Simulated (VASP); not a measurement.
Set up this calculation in VASP 6.6.1, as the native input.

```
Task                   : single point
Functional             : PBEsol
Potentials or basis    : VASP PAW PBE potentials, release 64 (Cu)
Cutoff                 : 520 eV
k mesh                 : 32 × 32 × 32
Occupations            : gaussian, width 0.15 eV
Spin                   : no spin polarisation
Dipole correction      : no
Further INCAR settings : ALGO = Fast; EDIFF = 1e-06; NBANDS = 12
```

The structure of Cu lies in POSCAR:

```
Cu
1.0
    0.0000000000      1.7529441118      1.8405913174
    1.7529441118      0.0000000000      1.8405913174
    1.7529441118      1.7529441118      0.0000000000
Cu
1
Direct
    0.0000000000      0.0000000000      0.0000000000
```

This cell differs from its parent crystal: ratio of the length along z to the lengths across it x 1.05, volume and fractional coordinates fixed.

One way to write it, as run:

INCAR

```
SYSTEM = Cu
ALGO = Fast
EDIFF = 1E-6
ENCUT = 520
GGA = PS
ISIF = 2
ISMEAR = 0
LASPH = .True.
LCHARG = .False.
LREAL = .False.
LWAVE = .False.
NBANDS = 12
NELM = 100
PREC = Accurate
SIGMA = 0.15
```

KPOINTS

```
k-points
0
Gamma
  32 32 32
  0 0 0
```

Potentials or basis: VASP PAW PBE potentials, release 64 (Cu).

The run is started by

```bash
$ cat potpaw_PBE.64/Cu/POTCAR > POTCAR
$ mpirun -np 1 vasp_std > vasp.out
```

Results of the run:

* Pressure: 0.8 GPa
* Band gap on the k mesh: zero (an odd number of electrons rules out a gap without spin polarisation)

Caveat: the PAW data sets were made with another functional, which shifts forces and pressure a little.

It took 5.4 min on 1 thread of Intel(R) Xeon(R) Platinum 8259CL CPU @ 2.50GHz (Skylake/Cascade Lake), on a shared host, peak memory 0.41 GiB.
